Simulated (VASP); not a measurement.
The system is SiHC.

```
Si H C
1.0
     3.18484    0.00000    0.00000
    -1.59242    2.75815    0.00000
     0.00000    0.00000    6.69014
Si H C
2 2 2
Direct
  0.00000 0.00000 0.04845
  0.00000 0.00000 0.54845
  0.66667 0.33333 0.81375
  0.33333 0.66667 0.31375
  0.66667 0.33333 0.98244
  0.33333 0.66667 0.48244
```

The cell was built from a structure type or drawn by symmetry, and may not be a known phase.

| Item | Value |
| --- | --- |
| Program | VASP 6.6.1 |
| Task | relaxation of cell and atoms |
| Functional | PBE |
| Potentials or basis | VASP PAW PBE potentials, release 64 (Si, H, C) |
| Cutoff | 600 eV |
| k mesh | 6 × 6 × 4 |
| Occupations | gaussian, width 0.1 eV |
| Spin | no spin polarisation |

At the start: pressure 0.3 GPa; volume 9.79 Å³/atom.

Question: How do energy, volume and symmetry change on relaxing?

Answer: Over 22 steps the energy falls by 8.1 meV/atom and the volume is 10.48 Å³/atom (+7.0 %); space group P6_3mc (No. 186, to 0.1 Å) before and after.

Step by step:
```csv
step,energy change (eV),largest force (eV/Å),pressure (GPa),volume (Å³)
1,0.0000,0.1600,0.31,58.77
2,-0.0100,0.2863,-0.19,58.93
3,-0.0105,0.3442,-0.30,58.96
4,-0.0164,0.2031,0.03,58.98
5,-0.0197,0.0974,0.48,59.00
6,-0.0198,0.1057,0.51,59.00
7,-0.0212,0.0998,0.44,59.13
8,-0.0248,0.0812,0.24,59.53
9,-0.0301,0.0794,-0.12,60.32
10,-0.0345,0.2276,-0.67,61.91
11,-0.0355,0.2152,-0.70,61.98
12,-0.0384,0.1757,-0.74,62.21
13,-0.0424,0.1467,-0.82,62.66
14,-0.0395,0.3702,-0.85,63.56
15,-0.0433,0.1732,-0.83,62.94
16,-0.0448,0.1605,-0.65,62.92
17,-0.0475,0.1189,-0.10,62.86
18,-0.0478,0.1011,0.12,62.84
19,-0.0482,0.0722,0.01,62.86
20,-0.0485,0.0661,-0.22,62.91
21,-0.0485,0.0617,-0.18,62.91
22,-0.0488,0.0294,-0.23,62.87
```

Final structure:
```xyz
6
Lattice="3.1307 0.0000 0.0000 -1.5654 2.7113 0.0000 0.0000 0.0000 7.4069" Properties=species:S:1:pos:R:3 pbc="T T T"
Si    0.0000    0.0000    0.3453
Si    0.0000    0.0000    4.0488
H     1.5654    0.9038    6.0844
H     0.0000    1.8075    2.3809
C     1.5654    0.9038    7.2333
C     0.0000    1.8075    3.5299
```

Caveat: the k points lie up to 0.39 Å⁻¹ apart in the final cell, too coarse for converged energies and pressures of a metal.

The PBE cell relaxation behind this (6 atoms in its input) needed 10 min (wall time) on one MPI rank of AMD EPYC 7R13. Launch command: `mpirun -np 1 vasp_std > vasp.out`. The host was shared, so the time is rough.
